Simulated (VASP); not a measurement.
Input of a VASP 6.6.1 run:

Contents of INCAR:

```
SYSTEM = Hf
ALGO     = Normal         ! electronic algorithm
EDIFF    = 1E-6           ! SCF threshold, eV
ENCUT    = 500            ! plane-wave cutoff, eV
GGA      = PS             ! functional
GGA_COMPAT= .FALSE.      
ISIF     = 2              ! what is computed and relaxed
ISMEAR   = 0              ! smearing method
LASPH    = .TRUE.         ! aspherical terms in the spheres
LCHARG   = .FALSE.        ! write CHGCAR
LREAL    = .FALSE.        ! projectors in reciprocal space
LWAVE    = .FALSE.        ! write WAVECAR
NBANDS   = 11             ! bands
NELM     = 120            ! most SCF steps
PREC     = Accurate       ! precision mode
SIGMA    = 0.1            ! smearing width, eV
```

KPOINTS

```
k-points
0
G
  18 18 18
  0 0 0
```

File POSCAR:

```
Hf
1.0
   -1.5052465886      1.5052465886      1.5052465886
    1.5052465886     -1.5052465886      1.5052465886
    1.5052465886      1.5052465886     -1.5052465886
Hf
1
Direct
    0.0000000000      0.0000000000      0.0000000000
```

Potentials or basis: VASP PAW PBE potentials, release 64 (Hf_pv).

Launch:

```sh
$ cat potpaw_PBE.64/Hf_pv/POTCAR > POTCAR
$ mpirun -np 1 vasp_std > vasp.out
```

**Question.** What does it give for the pressure?

**Answer.** 99.3 GPa.

**Question.** What does it give for the band gap on the k mesh?

**Answer.** Zero (bands 5 and 6 overlap by 2.96 eV).

Caveat: the cell stands under pressure; the PAW data sets were made with another functional, which shifts forces and pressure a little; spin-orbit coupling is left out, which moves the levels of the heavy elements.

The PBEsol single point behind this took 12 s on one MPI rank of Intel Xeon 8259CL. The host was shared with other jobs, which can slow a run.
